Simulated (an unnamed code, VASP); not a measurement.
**One calculation of Zn, two programs**

The input INCAR:

```
ALGO     = Normal         # electronic algorithm
EDIFF    = 1E-6           # SCF threshold, eV
ENCUT    = 400            # plane-wave cutoff, eV
GGA      = PE             # functional
GGA_COMPAT= False        
ISIF     = 2              # what is computed and relaxed
ISMEAR   = 0              # smearing method
LASPH    = True           # aspherical terms in the spheres
LCHARG   = False          # write CHGCAR
LREAL    = False          # projectors in reciprocal space
LWAVE    = False          # write WAVECAR
NBANDS   = 12             # bands
NELM     = 120            # most SCF steps
PREC     = Accurate       # precision mode
SIGMA    = 0.1            # smearing width, eV
```

File KPOINTS:

```
k-points
0
Gamma
  6 6 6
```

Contents of POSCAR:

```
Zn
1.0
    0.0000000000      3.9770000000      3.9770000000
    3.9770000000      0.0000000000      3.9770000000
    3.9770000000      3.9770000000      0.0000000000
Zn
1
Direct
    0.5000000000      0.5000000000      0.5000000000
```

Input for the unnamed code:

```yaml
crystal:
  lattice:
    - [0.0, 3.977, 3.977]
    - [3.977, 0.0, 3.977]
    - [3.977, 3.977, 0.0]
  atoms:
    - { symbol: Zn, position: [0.5, 0.5, 0.5] }
basis:
  ecutwfc: 420
  fft_grid_basis: typed
kpoints:
  mp_grid: { grid: [6, 6, 6] }
hamiltonian:
  xc: pbe
  pseudopotentials: { kind: paw }
scf:
  occupations: { method: gaussian, width: 0.1 }
output:
  forces: true
  stress: true
  eigenvalues: true
  bader: true
  write_density: true
  volumetric_format: npy
```

Alike in both runs: task single point; functional PBE; k mesh 6 × 6 × 6; occupations gaussian, width 0.1 eV; no spin polarisation.

|  | VASP | unnamed code |
| --- | --- | --- |
| version | VASP 6.6.1 | unnamed code |
| potentials or method | VASP PAW PBE potentials, release 64 (Zn), cutoff 400 eV | scalar-relativistic, plane waves, PAW |
| valence electrons in the cell | 12 | 12 |

```csv
,VASP,unnamed code,unnamed code less VASP
gap on the k mesh at the Fermi level (eV),3.66,3.66,+0.001
```

Time and hardware:

|  | unnamed code | VASP |
| --- | --- | --- |
| wall time | 4 s | not given |
| run on | 2 threads | 1 core |
| processor | Intel Xeon at 2.5 GHz (Skylake/Cascade Lake) | Intel Xeon 6975P-C |
| launch command | `dft run input.yaml --threads 2 --pin off --max-ram 4096MiB --backend cpu --events-out ev --progress --plain --runs-dir out` | `mpirun -np 1 vasp_std > vasp.out` |

Each time is that of a single run on a host shared with other jobs, which can slow it. A time includes anything else that the run computed. The unnamed code was a development build. These times show the scale of the cost.
